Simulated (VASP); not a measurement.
# LaHf31O63 (a cell with a defect) in VASP: single point with PBE

Aim: the single point of LaHf31O63 (a cell with a defect) with PBE.

All numbers are computed with VASP 6.6.1; they aren't measurements. Logs are shortened: lines on timing, memory, paths and dates and some standing lists are left out, and cuts for length are marked.

### 1 The cell of the first run

The cell holds a defect, 95 atoms: a = 10.323 Å, b = 10.425 Å, c = 10.705 Å, α = 90.00°, β = 99.66°, γ = 90.00°.

### 2 Single point, PBE

Contents of INCAR:

```
SYSTEM = LaHf31O63
  ALGO = Normal
  EDIFF = 1E-6
  ENCUT = 520
  GGA = PE
  GGA_COMPAT = .False.
  ISIF = 2
  ISMEAR = -1
  LASPH = .True.
  LCHARG = .False.
  LMAXMIX = 6
  LREAL = Auto
  LWAVE = .False.
  NBANDS = 402
  NCORE = 4
  NELECT = 698.0
  NELM = 200
  PREC = Accurate
  SIGMA = 0.01
```

Contents of KPOINTS:

```
Automatic mesh
0
Gamma
  1 1 1
  0.25 0.25 0.25
```

Contents of POSCAR:

```
LaHf31O63
1.0
   10.3232443400      0.0000000000     -0.0100672100
    0.0000000000     10.4249879500      0.0000000000
   -1.7858212400      0.0000000000     10.5551946600
Hf O La
31 63 1
Direct
    0.1364312000      0.2288015400      0.3538341200
    0.3565635200      0.4792165500      0.3907039500
    0.3635102100      0.2718806100      0.1476894600
    0.1362764400      0.0210757200      0.1060519000
    0.1418254800      0.2270322700      0.8562449800
    0.3618434800      0.4775248500      0.8948623900
    0.3600547200      0.2686549100      0.6460801600
    0.1425179100      0.0231659600      0.6022825000
    0.1364071300      0.7297446500      0.3527664400
    0.3627009200      0.9791728000      0.3951640900
    0.3625861500      0.7735499700      0.1454275700
    0.1436415100      0.5238619400      0.1052803000
    0.1383349700      0.7281856700      0.8532793800
    0.3557757400      0.9845234100      0.9005823400
    0.3583262400      0.7731403900      0.6454481300
    0.1384924100      0.5189730500      0.6027236500
    0.6372555000      0.2288497100      0.3556881000
    0.8628421600      0.4791258200      0.3959730600
    0.8582487100      0.2670542100      0.1517646800
    0.6362984800      0.0223789100      0.1044134700
    0.6395913800      0.2266808900      0.8557831900
    0.8762164300      0.4635495700      0.9153316700
    0.8683022700      0.2678331800      0.6478669300
    0.6380782600      0.0198764900      0.6040588100
    0.6379838700      0.7288276200      0.3507576800
    0.8606657700      0.9809829600      0.3919601000
    0.8615925400      0.7696844800      0.1440165800
    0.6371581600      0.5203836800      0.1018850000
    0.6194300400      0.7436295300      0.8630173000
    0.8642613400      0.9761774500      0.8965840500
    0.8712023500      0.7824301400      0.6356335800
    0.2117145900      0.3712162400      0.4854187800
    0.2756582300      0.1222320700      0.2618541800
    0.2747968700      0.1292267100      0.0137845900
    0.2244741300      0.3801416000      0.2375951600
    0.0306444300      0.1609535800      0.1755313200
    0.4660406900      0.4174522900      0.0777773700
    0.4651554600      0.3339622200      0.3275327300
    0.0338006400      0.0864822500      0.4239106900
    0.2271156400      0.3713777700      0.9893802600
    0.2778098200      0.1208513700      0.7616768500
    0.2765493400      0.1293029900      0.5110246500
    0.2264373700      0.3773849600      0.7395146000
    0.0370096700      0.1621969500      0.6745824700
    0.4436897600      0.4126499200      0.5672593300
    0.4704019300      0.3374630000      0.8249289300
    0.0351458000      0.0826989600      0.9238873300
    0.2242138100      0.8723144500      0.4872899100
    0.2729413500      0.6240769000      0.2576956900
    0.2757109400      0.6292337900      0.0098437900
    0.2238607700      0.8793509500      0.2387932000
    0.0312489100      0.6613837500      0.1727534400
    0.4629983000      0.9209187000      0.0795509500
    0.4666342500      0.8366956300      0.3259327100
    0.0348745400      0.5860198100      0.4238326300
    0.2223777800      0.8708553600      0.9892535800
    0.2743476900      0.6211847200      0.7598119900
    0.2763057300      0.6309337100      0.5106586600
    0.2201718800      0.8790062800      0.7368367000
    0.0289936900      0.6606784100      0.6754459300
    0.4628331900      0.9198385300      0.5806998100
    0.4521247800      0.8352949700      0.8373063100
    0.0320994600      0.5850599300      0.9244233300
    0.7349039600      0.3611280300      0.4868460900
    0.7744516800      0.1225881400      0.2618193700
    0.7758586200      0.1273797700      0.0117809200
    0.7222656700      0.3800918500      0.2411855700
    0.5347939000      0.1676144800      0.1732414700
    0.9741099900      0.4055814700      0.0807589000
    0.9650981000      0.3356182200      0.3257036600
    0.5349271000      0.0844557000      0.4254953800
    0.7261820600      0.3682513700      0.9985213600
    0.7751093800      0.1141117200      0.7618944200
    0.7781711400      0.1245330100      0.5137565600
    0.7452278000      0.3753684000      0.7596099100
    0.5390642300      0.1709397900      0.6723992600
    0.9661140100      0.4155726400      0.5785731100
    0.9774278800      0.3323341700      0.8287526300
    0.5324220600      0.0844565600      0.9229472100
    0.7242570600      0.8757581800      0.4866119500
    0.7759700700      0.6203744300      0.2537799400
    0.7771233900      0.6286930400     -0.0084807500
    0.7251070000      0.8802158700      0.2373787600
    0.5372577100      0.6725546900      0.1651797900
    0.9667308300      0.9111737200      0.0743158300
    0.9651391300      0.8357148800      0.3227312900
    0.5259058200      0.5875416100      0.4071959100
    0.7221639400      0.8752886000      0.9912404100
    0.5395887500      0.6863333300      0.6851243900
    0.7841576900      0.6377475300      0.5065573100
    0.7280355200      0.8648530100      0.7403357300
    0.9707234900      0.9162411400      0.5696014100
    0.9668270100      0.8343865300      0.8216486900
    0.5333934600      0.5832577600      0.9217459400
    0.6327413700      0.5136550900      0.6081166300
```

Potentials or basis: VASP PAW PBE potentials, release 64 (Hf_pv, O, La).

On the command line:

```
$ cat potpaw_PBE.64/Hf_pv/POTCAR potpaw_PBE.64/O/POTCAR potpaw_PBE.64/La/POTCAR > POTCAR
$ mpirun -np 4 vasp_std > vasp.out
```

OUTCAR:

```text
SYSTEM = LaHf31O63
   EDIFF = 1E-6
   ENCUT = 520
   GGA = PE
   ISIF = 2
   ISMEAR = -1
   LASPH = .True.
   LREAL = Auto
   NELECT = 698.0
   NELM = 200
   PREC = Accurate

 ion  position               nearest neighbor table
   1  0.136  0.229  0.354-  39 2.04  70 2.07  32 2.10  36 2.15  33 2.18  42 2.28  35 2.29  19 3.32
                             8 3.41   4 3.42   2 3.44  10 3.48   3 3.51   7 3.59
   2  0.357  0.479  0.391-  87 2.06  38 2.06  45 2.07  49 2.15  35 2.21  32 2.25  58 2.28  95 3.38
                             3 3.39   1 3.44   9 3.44  16 3.48  12 3.48   7 3.50
   3  0.364  0.272  0.148-  68 2.05  37 2.06  38 2.13  34 2.16  35 2.17  33 2.26  40 2.26  17 3.32
                             2 3.39   6 3.45  12 3.45   4 3.49   1 3.51   5 3.58
   4  0.136  0.021  0.106-  36 2.03  85 2.07  51 2.14  47 2.15  34 2.18  33 2.27  56 2.28  30 3.32
                             1 3.42  14 3.43   5 3.44  11 3.46   3 3.49  10 3.58
   5  0.142  0.227  0.856-  78 2.00  47 2.07  40 2.16  41 2.17  44 2.17  34 2.23  43 2.27  23 3.32
                            14 3.34   4 3.44   6 3.44   8 3.45   7 3.47   3 3.58  22 3.82
   6  0.362  0.478  0.895-  46 2.06  94 2.06  40 2.16  37 2.16  57 2.17  43 2.24  50 2.27  28 3.33
                             7 3.44   5 3.44   3 3.45  13 3.46  12 3.48  16 3.59
   7  0.360  0.269  0.646-  45 1.99  76 2.09  42 2.13  43 2.16  46 2.18  41 2.23  32 2.36  21 3.37
                             8 3.39   6 3.44  16 3.45   5 3.47   2 3.50   1 3.59
   8  0.143  0.023  0.602-  44 2.04  92 2.07  42 2.13  59 2.14  39 2.15  48 2.25  41 2.26   7 3.39
                            26 3.40   1 3.41  15 3.41   5 3.45  10 3.46  14 3.58  31 3.82
   9  0.136  0.730  0.353-  55 2.05  86 2.06  48 2.16  52 2.17  49 2.17  51 2.26  58 2.28  27 3.33
[... 11 lines left out ...]
  15  0.358  0.773  0.645-  89 2.06  61 2.06  58 2.14  59 2.16  62 2.22  48 2.25  57 2.26  29 3.27
                             8 3.41  10 3.44  13 3.47  16 3.47  14 3.51   9 3.59
  16  0.138  0.519  0.603-  77 2.06  60 2.09  55 2.15  43 2.17  58 2.20  32 2.20  57 2.27  18 3.32
                             7 3.45  13 3.46   9 3.46  15 3.47   2 3.48   6 3.59
  17  0.637  0.229  0.356-  71 2.05  38 2.07  64 2.10  68 2.16  65 2.17  67 2.26  74 2.31   3 3.32
                            19 3.44  24 3.44  26 3.44  20 3.44  18 3.48  23 3.62
  18  0.863  0.479  0.396-  70 2.05  55 2.08  64 2.15  77 2.17  81 2.20  67 2.26  90 2.26  16 3.32
                            19 3.42  25 3.47  23 3.48  17 3.48  95 3.57  28 3.61
  19  0.858  0.267  0.152-  36 2.07  69 2.10  70 2.12  66 2.16  67 2.17  65 2.18  72 2.22  22 3.29
                             1 3.32  20 3.41  18 3.42  17 3.44  28 3.47  21 3.59
  20  0.636  0.022  0.104-  68 2.05  53 2.06  83 2.15  79 2.15  66 2.18  88 2.23  65 2.27  14 3.34
                            19 3.41  21 3.41  17 3.44  27 3.49  30 3.53  26 3.55  29 3.87
  21  0.640  0.227  0.856-  79 2.05  46 2.07  76 2.14  73 2.19  72 2.20  75 2.24  66 2.25   7 3.37
                            20 3.41  24 3.45  22 3.46  30 3.47  23 3.53  19 3.59
  22  0.876  0.464  0.915-  69 1.98  78 2.04  63 2.04  72 2.15  75 2.17  82 2.23  12 3.20  19 3.29
                            21 3.46  28 3.48  23 3.51   5 3.82
  23  0.868  0.268  0.648-  44 2.04  77 2.05  74 2.17  78 2.18  75 2.19  64 2.24  73 2.32   5 3.32
                            18 3.48  24 3.49  22 3.51  95 3.51  21 3.53  17 3.62
  24  0.638  0.020  0.604-  61 2.07  76 2.08  71 2.13  74 2.16  80 2.24  73 2.24  91 2.27  10 3.34
                            31 3.43  17 3.44  21 3.45  23 3.49  26 3.51  30 3.61
  25  0.638  0.729  0.351-  87 2.03  54 2.08  84 2.16  80 2.20  81 2.21  90 2.26  83 2.27  11 3.32
                            28 3.44  18 3.47  26 3.47  27 3.48  95 3.56  31 3.60
  26  0.861  0.981  0.392-  86 2.07  39 2.08  65 2.12  92 2.15  80 2.17  83 2.24  74 2.24  31 3.32
[... 408 lines left out ...]
 NGX is ok and might be reduce to    80
   NGX = 39   NGY = 39   NGZ = 39

 number of electron     698.0000002 magnetization

 Free energy of the ion-electron system (eV)
  ---------------------------------------------------
  ext. energy  EPLUGINS =         0.00000000
  ---------------------------------------------------
  free energy    TOTEN  =      -964.63695912 eV

  energy without entropy =     -964.63695912  energy(sigma->0) =     -964.63695912

 E-fermi :   3.2317     XC(G=0): -11.2409

 val. band max:        2.9659518989   @ k =   0.2500   0.2500   0.2500
 cond. band min:       6.0292468785   @ k =   0.2500   0.2500   0.2500
 fundamental gap:      3.0632949796
 Fermi energy:         3.2316553679

 k-point     1 :       0.2500    0.2500    0.2500
  band No.  band energies     occupation
      1     -26.6864      2.00000
      2     -26.6299      2.00000
      3     -26.6139      2.00000
      4     -26.5657      2.00000
      5     -26.5451      2.00000
      6     -26.5331      2.00000
[... 353 lines left out ...]
    360       7.7522      0.00000
    361       7.7849      0.00000

 k-point     2 :      -0.2500    0.2500   -0.2500
  band No.  band energies     occupation
      1     -26.6864      2.00000
      2     -26.6305      2.00000
      3     -26.6119      2.00000
      4     -26.5664      2.00000
      5     -26.5450      2.00000
      6     -26.5332      2.00000
[... 353 lines left out ...]
    360       7.7371      0.00000
    361       7.7658      0.00000
 [bands above 361 left out]

------------------------ aborting loop because EDIFF is reached ----------------------------------------

  FORCE on cell =-STRESS in cart. coord.  units (eV):
  Direction    XX          YY          ZZ          XY          YZ          ZX
  --------------------------------------------------------------------------------------
  -------------------------------------------------------------------------------------
  Total       -7.4949917     -8.4725752    -15.9857429     -4.2629274     -4.1795271      0.3055278
  in kB      -10.5729307    -11.9519746    -22.5505455     -6.0135672     -5.8959172      0.4309978
  external PRESSURE =     -15.0251502 kB  Pullay stress =       0.0000000 kB

 VOLUME and BASIS-vectors are now :
 -----------------------------------------------------------------------------
  energy-cutoff  :      520.00
  volume of cell :     1135.76
      direct lattice vectors                 reciprocal lattice vectors
    10.323244340  0.000000000 -0.010067210     0.096884757  0.000000000  0.016391821
     0.000000000 10.424987950  0.000000000     0.000000000  0.095923372  0.000000000
    -1.785821240  0.000000000 10.555194660     0.000092406  0.000000000  0.094755715

 POSITION                                       TOTAL-FORCE (eV/Angst)
 -----------------------------------------------------------------------------------
      0.77653      2.38525      3.73341        -0.058265      0.005357     -0.038195
      2.98316      4.99583      4.12037         0.048553     -0.016194      0.041519
      3.48886      2.83435      1.55523         0.051225      0.022858      0.070379
      1.21743      0.21971      1.11803        -0.048531     -0.004284     -0.047019
     -0.06500      2.36681      9.03640        -0.051198      0.012887     -0.050945
      2.13733      4.97819      9.44180         0.043826     -0.011590      0.051151
[... 87 lines left out ...]
      3.86028      6.08046      9.72384        -0.008235      0.007523      0.041198
      5.44596      5.35485      6.41242        -0.036141     -0.005959     -0.017820
 -----------------------------------------------------------------------------------
    total drift:                                0.000272      0.003743     -0.013754

  FREE ENERGIE OF THE ION-ELECTRON SYSTEM (eV)
  ---------------------------------------------------
  free  energy   TOTEN  =      -964.6369591156 eV

  energy  without entropy=     -964.6369591156  energy(sigma->0) =     -964.63695912
```

Wall time 13 min (4 MPI ranks of AMD EPYC 7R43 (Zen 3), shared host); peak memory 0.44 GiB.

What came out:

- Free energy: -964.6370 eV
- Largest force: 0.152 eV/Å

Forces on the atoms (eV/Å):
```
Hf  -0.058  0.005 -0.038
Hf   0.049 -0.016  0.042
Hf   0.051  0.023  0.070
Hf  -0.049 -0.004 -0.047
Hf  -0.051  0.013 -0.051
Hf   0.044 -0.012  0.051
Hf   0.037  0.039  0.049
Hf  -0.062 -0.002 -0.074
Hf  -0.044 -0.007 -0.048
Hf   0.042 -0.010  0.057
Hf   0.041  0.021  0.059
Hf  -0.031  0.010 -0.019
Hf  -0.055 -0.012 -0.060
Hf   0.058 -0.030  0.068
Hf   0.048  0.029  0.039
Hf  -0.055 -0.002 -0.075
Hf  -0.042  0.005 -0.053
Hf   0.066 -0.020  0.045
Hf   0.050  0.006  0.071
Hf  -0.055  0.010 -0.044
Hf  -0.050 -0.012 -0.044
Hf   0.064 -0.111  0.076
Hf   0.073  0.013  0.034
Hf  -0.061  0.047 -0.104
Hf  -0.062  0.008 -0.058
Hf   0.049 -0.007  0.073
Hf   0.072  0.029  0.088
Hf  -0.070 -0.010 -0.025
Hf  -0.095 -0.008 -0.013
Hf   0.063  0.003  0.080
Hf   0.082  0.054 -0.012
O    0.030  0.004  0.004
O   -0.054 -0.002 -0.002
O   -0.044 -0.008 -0.025
O    0.067  0.011 -0.002
O    0.016  0.002  0.033
O   -0.007  0.000 -0.038
O   -0.003 -0.006 -0.046
O    0.016  0.007  0.024
O    0.063 -0.010 -0.014
O   -0.056 -0.009  0.009
O   -0.059 -0.007  0.018
O    0.057 -0.007  0.003
O    0.023  0.001  0.027
O   -0.102 -0.072 -0.066
O   -0.010 -0.005 -0.020
O    0.012 -0.005  0.039
O    0.046  0.005  0.006
O   -0.049 -0.009 -0.006
O   -0.061 -0.011  0.005
O    0.053  0.006 -0.014
O    0.014  0.008  0.028
O   -0.003 -0.008 -0.036
O   -0.009 -0.002 -0.034
O    0.009 -0.007  0.031
O    0.066  0.009 -0.006
O   -0.051  0.000  0.009
O   -0.060  0.003  0.006
O    0.049  0.001 -0.003
O    0.034  0.013  0.027
O    0.012 -0.014 -0.040
O   -0.004  0.036 -0.030
O    0.013 -0.013  0.039
O    0.073 -0.067 -0.063
O   -0.034  0.006 -0.004
O   -0.058  0.006  0.001
O    0.063 -0.011 -0.013
O    0.006 -0.013  0.030
O   -0.040  0.033 -0.042
O   -0.023 -0.011 -0.043
O    0.012 -0.001  0.032
O    0.065  0.007 -0.005
O   -0.034 -0.017  0.021
O   -0.042 -0.007  0.014
O    0.040 -0.066  0.069
O    0.008 -0.015  0.047
O   -0.003 -0.004 -0.026
O   -0.010 -0.016 -0.022
O    0.011  0.013  0.039
O    0.060  0.005  0.010
O   -0.047  0.018 -0.008
O   -0.040 -0.005  0.021
O    0.049  0.005 -0.011
O   -0.007 -0.026  0.035
O   -0.030 -0.002 -0.041
O   -0.014  0.004 -0.040
O   -0.014  0.032 -0.057
O    0.045 -0.010 -0.019
O   -0.073  0.088  0.100
O    0.003  0.044 -0.040
O    0.031  0.020 -0.011
O    0.003  0.011 -0.040
O   -0.011  0.013 -0.017
O   -0.008  0.008  0.041
La  -0.036 -0.006 -0.018
```

Levels at points of the mesh, in eV from the Fermi level:
```tsv
k point	band 345	band 346	band 347	band 348	band 349	band 350	band 351	band 352	band 353	band 354
(0.25, 0.25, 0.25)	-0.56	-0.47	-0.44	-0.32	-0.27	2.80	3.98	4.09	4.15	4.24
```

Caveat: the cell carries a net charge on a neutralising background, which shifts energy and pressure; the cell is charged against a uniform background, so pressure and absolute levels hang on convention; spin-orbit coupling is left out, which moves the levels of the heavy elements.
